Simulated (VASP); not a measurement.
A run of VASP 6.6.1:

Contents of INCAR:

```
  PREC = Accurate
  ENCUT = 520
  EDIFF = 1E-7
  ISMEAR = 0
  SIGMA = 0.02
  LREAL = False
  LASPH = True
  NELM = 100
  ALGO = Normal
  ISIF = 2
  LWAVE = False
  LCHARG = False
  LDIPOL = True
  IDIPOL = 3
  DIPOL = 0.5 0.5 0.500
  GGA = PE
  IVDW = 12
  NBANDS = 18
```

Contents of KPOINTS:

```
Automatic mesh
0
Gamma
  9 9 1
```

File POSCAR:

```
PtS2
1.0
    3.4470000000      0.0000000000      0.0000000000
   -1.7235000000      2.9851895668      0.0000000000
    0.0000000000      0.0000000000     30.8254864268
S Pt
2 1
Direct
    0.6666666667      0.3333333333      0.4597086650
    0.3333333333      0.6666666667      0.5402913350
    0.0000000000      0.0000000000      0.5000000000
```

Potentials or basis: VASP PAW PBE potentials, release 64 (S, Pt).

The run is started by

```bash
$ cat potpaw_PBE.64/S/POTCAR potpaw_PBE.64/Pt/POTCAR > POTCAR
$ mpirun -np 1 vasp_std > vasp.out
```

Hardware: 1 thread of Intel Xeon 8481C, on a shared host.

Problem. How long does it take, and how much memory?

Solution. Wall time 82 s on 1 thread of Intel Xeon 8481C (shared host), peak memory 0.47 GiB. Counts: scf iterations 22, k points 12.
